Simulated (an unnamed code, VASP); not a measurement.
B: VASP beside the unnamed code

```
CELL_PARAMETERS angstrom
2.33441 0.00000 0.00000
-1.16720 2.02166 0.00000
0.00000 0.00000 5.46629
ATOMIC_POSITIONS crystal
B 0.00000 0.00000 0.00000
B 0.00000 0.00000 0.50000
B 0.33333 0.66667 0.75000
B 0.66667 0.33333 0.25000
```

Alike in both runs: functional PBE; k mesh 24 × 24 × 8; occupations gaussian, width 0.1 eV; no spin polarisation.

The unnamed code relaxed the structure, and its values are those at the end. VASP's run is a single point on that final structure, the one shown.

|  | VASP | unnamed code |
| --- | --- | --- |
| version | VASP 6.6.1 | unnamed code |
| potentials or method | VASP PAW PBE potentials, release 64 (B) | scalar-relativistic, plane waves, PAW |
| plane-wave cutoff (eV) | 520 | 420 |
| valence electrons in the cell | 12 | 12 |

The unnamed code gave:

* gap on the k mesh at the Fermi level (eV): none
* pressure (GPa): 0.0

Problem. Estimate VASP's values.

Solution. gap on the k mesh at the Fermi level (eV): none; pressure (GPa): -0.1.

A gap of «none» marks a metal or a gap that the smearing closes. The functional is the same, so the differences come from potentials, cutoffs and numerics.
